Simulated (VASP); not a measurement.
Input of a VASP 6.6.1 run:

INCAR

```
SYSTEM = NaHF2
PREC     = Accurate       ! precision mode
ENCUT    = 600            ! plane-wave cutoff, eV
EDIFF    = 1E-7           ! SCF threshold, eV
ISMEAR   = 1              ! smearing method
SIGMA    = 0.05           ! smearing width, eV
LREAL    = .False.        ! projectors in reciprocal space
LASPH    = .True.         ! aspherical terms in the spheres
NELM     = 120            ! most SCF steps
ALGO     = Normal         ! electronic algorithm
ISIF     = 3              ! what is computed and relaxed
LWAVE    = .False.        ! write WAVECAR
LCHARG   = .False.        ! write CHGCAR
GGA      = PS             ! functional
IBRION   = 2              ! ionic algorithm
NSW      = 80             ! ionic steps
EDIFFG   = -0.02          ! ionic threshold
GGA_COMPAT= .False.      
NELMIN   = 4
```

KPOINTS

```
regular mesh
0
Gamma
  14 14 14
  0 0 0
```

POSCAR

```
NaHF2
1.0
    1.7370000000      1.0028574176      4.5833333333
   -1.7370000000      1.0028574176      4.5833333333
    0.0000000000     -2.0057148352      4.5833333333
Na H F
1 1 2
Direct
    0.0000000000      0.0000000000      0.0000000000
    0.5000000000      0.5000000000      0.5000000000
    0.4175996667      0.4175996667      0.4175996667
    0.5824003333      0.5824003333      0.5824003333
```

Potentials or basis: VASP PAW PBE potentials, release 64 (Na_pv, H, F).

Command:

```bash
$ cat potpaw_PBE.64/Na_pv/POTCAR potpaw_PBE.64/H/POTCAR potpaw_PBE.64/F/POTCAR > POTCAR
$ mpirun -np 1 vasp_std > vasp.out
```

Predict the relaxed cell.

a = 5.011 Å, b = 5.011 Å, c = 5.011 Å, α = 40.51°, β = 40.51°, γ = 40.51°.

Predict the relaxed volume.

11.97 Å³/atom.

Predict the space group after relaxing (to 0.1 Å).

R-3m (No. 166).

Predict the band gap on the k mesh.

6.89 eV (least direct gap 7.07 eV).

Step by step:
```
step  energy change (eV)  largest force (eV/Å)  pressure (GPa)  volume (Å³)
   1              0.0000                0.3382            0.40        47.90
   2              0.0011                0.3342           -1.04        48.11
   3             -0.0035                0.0139           -0.30        48.00
   4             -0.0035                0.0207           -0.28        48.00
   5             -0.0037                0.0159           -0.18        47.87
```

Caveat: the PAW data sets were made with another functional, which shifts forces and pressure a little. A k mesh can miss the band edges.

Time and hardware: the PBEsol cell relaxation behind this (4 atoms in its input) took 8 min of wall time on one MPI rank of Intel Xeon 6975P-C (Granite Rapids). The host was shared with other jobs, which can slow a run.
